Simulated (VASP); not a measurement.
Crystal: B2SbP.

```
CELL_PARAMETERS angstrom
1.75745 1.04166 5.68706
-1.71070 0.96068 5.68706
-0.04675 -2.00233 5.68706
ATOMIC_POSITIONS crystal
P 0.00120 0.00292 0.00262
Sb 0.50362 0.49428 0.49947
B 0.63357 0.63332 0.63254
B 0.11161 0.11948 0.11537
```

This cell differs from its parent crystal: shear xy strain +4.7%.

Base run:

* Program: VASP 6.6.1
* Functional: r2SCAN
* Potentials or basis: VASP PAW PBE potentials, release 64 (P, Sb, B)
* Cutoff: 520 eV
* k mesh: 8 × 8 × 8
* Occupations: fermi-dirac, width 0.02 eV
* Spin: no spin polarisation

Its results: pressure 0.4 GPa; largest force 0.101 eV/Å.

Problem. The run is repeated on the same cell with these changes: functional from r2SCAN to PBE; further incar settings from ALGO = Normal; EDIFF = 1e-07; NBANDS = 16 to ALGO = Normal; EDIFF = 1e-06; NBANDS = 16. What comes out?

Solution. Pressure 1.9 GPa; largest force 0.177 eV/Å.

Caveats: the PAW data sets were made with another functional, which shifts forces and pressure a little (some runs).

Wall time of the runs with 4 atoms in the input: PBE single point, 5.5 min; r2SCAN single point, 18 min. They ran on one MPI rank of Intel Xeon 6975P-C (Granite Rapids). Launch command: `mpirun -np 1 vasp_std > vasp.out`. This isn't a like-for-like benchmark. The hosts were shared with other jobs, which can slow a run.
